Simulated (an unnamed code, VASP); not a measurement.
One calculation of TiNi, two programs

```xyz
2
Lattice="3.0851 0.0000 0.0000 0.0000 3.0851 0.0000 0.0000 0.0000 3.0851" Properties=species:S:1:pos:R:3 pbc="T T T"
Ti    1.5425    1.5425    1.5425
Ni    0.0000    0.0000    0.0000
```

Alike in both runs: task single point; functional r2SCAN; k mesh 14 × 14 × 14; occupations gaussian, width 0.1 eV; no spin polarisation.

|  | VASP | unnamed code |
| --- | --- | --- |
| version | VASP 6.6.1 | unnamed code |
| potentials or method | VASP PAW PBE potentials, release 64 (Ti_sv, Ni) | scalar-relativistic, plane waves, PAW |
| plane-wave cutoff (eV) | 520 | 500 |
| valence electrons in the cell | 22 | 30 |

```tsv
	VASP	unnamed code	unnamed code less VASP
gap on the k mesh at the Fermi level (eV)	none	none	-
pressure (GPa)	-13.1	-13.5	-0.41
```

VASP's potentials were made for PBE, not for r2SCAN. A gap of «none» marks a metal or a gap that the smearing closes. VASP's potentials hold 22 valence electrons a cell and the unnamed code's 30, so a difference there can come from the potentials and not from the codes.

Cost of the runs:

|  | VASP | unnamed code |
| --- | --- | --- |
| wall time | not given | 32 s |
| run on | 1 core | 1 thread |
| processor | Intel Xeon 8259CL | Intel Xeon at 2.5 GHz (Skylake/Cascade Lake) |
| launch command | `mpirun -np 1 vasp_std > vasp.out` | `dft run input.yaml --threads 1 --pin off --max-ram 2560MiB --backend cpu --events-out ev --progress --plain --runs-dir out` |

Each time is that of a single run on a shared host, so it is rough. A time includes anything else that the run computed. The unnamed code was a development build.
